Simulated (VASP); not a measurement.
Input of a VASP 6.6.1 run:

INCAR

```
PREC = Accurate ; ENCUT = 520
EDIFF = 1E-6 ; ISMEAR = -1
SIGMA = 0.1 ; LREAL = False
LASPH = True ; NELM = 100
ALGO = Normal ; ISIF = 2
LWAVE = False ; LCHARG = True
GGA = PE ; LELF = True
LVHAR = True ; NBANDS = 15
```

File KPOINTS:

```
regular mesh
0
Gamma
  24 24 13
```

File POSCAR:

```
Fe
1.0
    2.5563172800      0.0000000000      0.0000000000
   -1.2781586400      2.2138357046      0.0000000000
    0.0000000000      0.0000000000      4.0424353989
Fe
2
Direct
    0.3333333333      0.6666666667      0.2500000000
    0.6666666667      0.3333333333      0.7500000000
```

Potentials or basis: VASP PAW PBE potentials, release 64 (Fe).

The run is started by

```bash
$ cat potpaw_PBE.64/Fe/POTCAR > POTCAR
$ mpirun -np 1 vasp_std > vasp.out
```

Task: Predict the band gap on the k mesh.

Result: Zero (bands 8 and 9 overlap by 1.58 eV).

Task: Predict the pressure.

Result: -25.2 GPa.

Stress tensor (GPa, compression positive):
```
-24.88   0.00   0.00
  0.00 -24.88   0.00
  0.00   0.00 -25.87
```

Caveat: the cell stands under tension; the run has no spin polarisation. Spin polarisation is off, so any magnetic state and its effect on volume and gap are missing.

Time and hardware: the PBE single point behind this (2 atoms in its input) needed 53 s (wall time) on one MPI rank of Intel Xeon 6975P-C (Granite Rapids). The host was shared with other jobs, which can slow a run.
